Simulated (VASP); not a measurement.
A run of VASP 6.6.1 is set up as follows.

File INCAR:

```
SYSTEM = Al12N
PREC = Accurate
ENCUT = 520
EDIFF = 1E-7
ISMEAR = 0
SIGMA = 0.1
LREAL = .False.
LASPH = .True.
NELM = 60
ALGO = Fast
ISIF = 2
LWAVE = .False.
LCHARG = .False.
LDIPOL = .True.
IDIPOL = 3
DIPOL = 0.5 0.5 0.327
GGA = PE
NBANDS = 32
```

The input KPOINTS:

```
regular mesh
0
Gamma
  6 6 1
  0 0 0
```

Contents of POSCAR:

```
Al12N
1.0
    5.7143028096      0.0000000000      0.0000000000
   -2.8571514048      4.9487313980      0.0000000000
    0.0000000000      0.0000000000     20.1016425062
Al N
12 1
Direct
    0.3333333333      0.1666666667      0.1989887144
    0.3333333333      0.6666666667      0.1989887144
    0.8333333333      0.1666666667      0.1989887144
    0.8333333333      0.6666666667      0.1989887144
    0.1666666667      0.3333333333      0.3134533093
    0.1666666667      0.8333333333      0.3134533093
    0.6666666667      0.3333333333      0.3134533093
    0.6666666667      0.8333333333      0.3134533093
    0.0000000000      0.0000000000      0.4279074460
    0.0000000000      0.5000000000      0.4279074460
    0.5000000000      0.0000000000      0.4279074460
    0.5000000000      0.5000000000      0.4279074460
    0.0833333333      0.3333333333      0.4841751066
```

Potentials or basis: VASP PAW PBE potentials, release 64 (Al, N).

Launch:

```bash
$ cat potpaw_PBE.64/Al/POTCAR potpaw_PBE.64/N/POTCAR > POTCAR
$ mpirun -np 1 vasp_std > vasp.out
```

Problem. Estimate the band gap on the k mesh.

Solution. Zero (an odd number of electrons rules out a gap without spin polarisation).

Problem. Estimate the largest force.

Solution. 4.297 eV/Å.

Forces on the atoms (eV/Å):
```
Al  -0.082  0.058 -0.133
Al   0.002 -0.072 -0.150
Al   0.059  0.035 -0.155
Al   0.041  0.007 -0.234
Al   0.110  0.024 -0.179
Al   0.007 -0.049  0.112
Al   0.068 -0.045  0.124
Al  -0.061  0.073  0.134
Al  -0.256  0.760  1.300
Al  -2.336  2.032 -1.639
Al  -0.204  0.097 -0.117
Al  -0.707 -0.240  0.894
N    3.358 -2.680  0.044
```

Timing: the PBE single point behind this (13 atoms in its input) needed 19 min of wall time on one MPI rank of virtual AMD Turin. The host was shared with other jobs.
